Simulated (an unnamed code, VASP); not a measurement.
# Two plane-wave programs on KCdCO3F

INCAR

```
SYSTEM = KCdCO3F
ALGO = Normal ; EDIFF = 1E-6
ENCUT = 520 ; GGA = PE
ISIF = 2 ; ISMEAR = 0
LASPH = .TRUE. ; LCHARG = .TRUE.
LELF = .TRUE. ; LREAL = .FALSE.
LVHAR = .TRUE. ; LWAVE = .FALSE.
NBANDS = 34 ; NELM = 80
PREC = Accurate ; SIGMA = 0.1
```

The input KPOINTS:

```
k-points
0
G
  4 4 4
  0 0 0
```

POSCAR

```
KCdCO3F
1.0
    5.1403211170     -0.0198695704      0.1041401027
   -2.5721778717      4.3902439635     -0.0700815736
   -0.1014272786      0.0465134527      4.4139401923
K Cd C O F
1 1 1 3 1
Direct
    0.0166181510     -0.0062896672      0.0004442762
    0.6661058923      0.3226836975      0.5000279610
    0.3214794528      0.6429797237      0.5137757153
    0.1952987717      0.3765573630      0.4976778053
    0.1966431515      0.8039719617      0.4967139823
    0.6017540996      0.8149862542      0.5016769367
    0.6595719809      0.3127268486      0.0223450008
```

Input for the unnamed code:

```yaml
crystal:
  lattice:
    - [5.140321117, -0.0198695704, 0.1041401027]
    - [-2.5721778717, 4.3902439635, -0.0700815736]
    - [-0.1014272786, 0.0465134527, 4.4139401923]
  atoms:
    - { symbol: K, position: [0.016618151, -0.0062896672, 0.0004442762] }
    - { symbol: Cd, position: [0.6661058923, 0.3226836975, 0.500027961] }
    - { symbol: C, position: [0.3214794528, 0.6429797237, 0.5137757153] }
    - { symbol: O, position: [0.1952987717, 0.376557363, 0.4976778053] }
    - { symbol: O, position: [0.1966431515, 0.8039719617, 0.4967139823] }
    - { symbol: O, position: [0.6017540996, 0.8149862542, 0.5016769367] }
    - { symbol: F, position: [0.6595719809, 0.3127268486, 0.0223450008] }
basis:
  ecutwfc: 420
kpoints:
  mp_grid: { grid: [4, 4, 4] }
hamiltonian:
  xc: pbe
scf:
  occupations: { method: gaussian, width: 0.1 }
output:
  forces: true
  stress: true
  eigenvalues: true
```

Alike in both runs: task single point; functional PBE; k mesh 4 × 4 × 4; occupations gaussian, width 0.1 eV; no spin polarisation.

|  | VASP | unnamed code |
| --- | --- | --- |
| version | VASP 6.6.1 | unnamed code |
| potentials or method | VASP PAW PBE potentials, release 64 (K_sv, Cd, C, O, F) | scalar-relativistic, plane waves, PAW |
| plane-wave cutoff (eV) | 520 | 420 |
| valence electrons in the cell | 50 | 58 |

|  | VASP | unnamed code | unnamed code less VASP |
| --- | --- | --- | --- |
| gap on the k mesh at the Fermi level (eV) | 1.42 | 1.43 | +0.012 |
| least direct gap on the mesh (eV) | 1.60 | 1.62 | +0.025 |
| pressure (GPa) | 13.1 | 12.0 | -1.08 |
| traceless stress, the component that is largest in VASP (GPa) | -9.93 | -9.34 | +0.589 |
| rms of the force components (eV/Å) | 3.056 | 2.892 | -0.1646 |

Atom by atom the forces differ by 0.179 eV/Å (rms over components). VASP's potentials hold 50 valence electrons a cell and the unnamed code's 58, so a difference there can come from the potentials and not from the codes.

Noted on VASP's run: the standard files for N, O and F lose accuracy on very short bonds.

Time and hardware:

|  | unnamed code | VASP |
| --- | --- | --- |
| wall time | 6.4 s | not given |
| run on | 2 threads | 1 core |
| processor | Arm Neoverse V1 | AMD EPYC 9R45 (Zen 5) |
| launch command | `dft run input.yaml --threads 2 --pin off --max-ram 5120MiB --backend cpu --events-out ev --progress --plain --runs-dir out` | `mpirun -np 1 vasp_std > vasp.out` |

Each run was timed once on a shared host, so it is rough. A run may also have computed things that aren't shown. The unnamed code was a development build.
